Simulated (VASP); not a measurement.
YbBi:

```
Yb Bi
1.0
     3.84188    0.00000    0.00000
     0.00000    3.84188    0.00000
     0.00000    0.00000    3.84188
Yb Bi
1 1
Cartesian
  0.0000 0.0000 0.0000
  1.9209 1.9209 1.9209
```

Base run:

| Quantity | Value |
| --- | --- |
| Program | VASP 6.6.1 |
| Functional | LDA |
| Potentials or basis | VASP PAW PBE potentials, release 64 (Yb, Bi_d) |
| Cutoff | 520 eV |
| k mesh | 8 × 8 × 8 |
| Occupations | gaussian, width 0.05 eV |
| Spin | non-collinear spin, zero start, spin-orbit coupling |
| Starting moments | [[0.0, 0.0, 0.0], [0.0, 0.0, 0.0]] μB |

Its results: pressure -2.4 GPa.

Q: The run is repeated on the same cell with these changes: spin from non-collinear spin, zero start, spin-orbit coupling to no spin polarisation; further incar settings from ALGO = Normal; EDIFF = 1e-06; NBANDS = 51 to ALGO = Normal; EDIFF = 1e-06; NBANDS = 26. What comes out?

A: Pressure -1.6 GPa.

Caveats: the PAW data sets were made with another functional, which shifts forces and pressure a little.

Wall time of the runs with 2 atoms in the input: LDA single point, 52 s; LDA single point with spin-orbit coupling, 4.7 min. They ran on one MPI rank of AMD EPYC 9R45 (Zen 5). Launch command of the longer: `mpirun -np 1 vasp_ncl > vasp.out`. This isn't a like-for-like benchmark. The hosts were shared, so the times are rough.
